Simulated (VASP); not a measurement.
Set up this calculation in VASP 6.6.1, as the native input.

| Property | Result |
| --- | --- |
| Task | single point |
| Functional | PBE |
| Potentials or basis | VASP PAW PBE potentials, release 64 (Al, O) |
| Cutoff | 600 eV |
| k mesh | 4 × 4 × 4 |
| Occupations | gaussian, width 0.2 eV |
| Spin | no spin polarisation |
| Dipole correction | no |
| Further INCAR settings | ALGO = Normal; EDIFF = 1e-06; NBANDS = 21 |

The structure of Al6O lies in POSCAR:

```
Al6O
1.0
   -2.8010113119      2.8010113119      4.7179063016
    2.8010113119     -2.8010113119      4.7179063016
    2.8010113119      2.8010113119     -4.7179063016
Al O
6 1
Direct
    0.5705709796      0.0705709796      0.5000000000
    0.9294290204      0.4294290204      0.5000000000
    0.8854948570      0.6508380671      0.2355178457
    0.4153202215      0.6499770114      0.7644821543
    0.3491619329      0.5846797785      1.2346567899
    0.3500229886      0.1145051430     -0.2346567899
    0.7500000000      0.2500000000      0.5000000000
```

The cell was generated, and may not be a known phase.

These files were run (other wordings do the same):

INCAR

```
PREC = Accurate
ENCUT = 600
EDIFF = 1E-6
ISMEAR = 0
SIGMA = 0.2
LREAL = F
LASPH = T
NELM = 120
ALGO = Normal
ISIF = 2
LWAVE = F
LCHARG = T
GGA = PE
LELF = T
LVHAR = T
NBANDS = 21
GGA_COMPAT = F
```

KPOINTS

```
regular mesh
0
Gamma
  4 4 4
```

Potentials or basis: VASP PAW PBE potentials, release 64 (Al, O).

The run is started by

```console
$ cat potpaw_PBE.64/Al/POTCAR potpaw_PBE.64/O/POTCAR > POTCAR
$ mpirun -np 1 vasp_std > vasp.out
```

It gave:

| Item | Value |
| --- | --- |
| Pressure | 0.3 GPa |
| Largest force | 0.042 eV/Å |
| Band gap on the k mesh | zero (bands 12 and 13 overlap by 2.23 eV) |

It used 96 s of CPU time on 1 thread of Intel Xeon 8481C, with other jobs on the host.
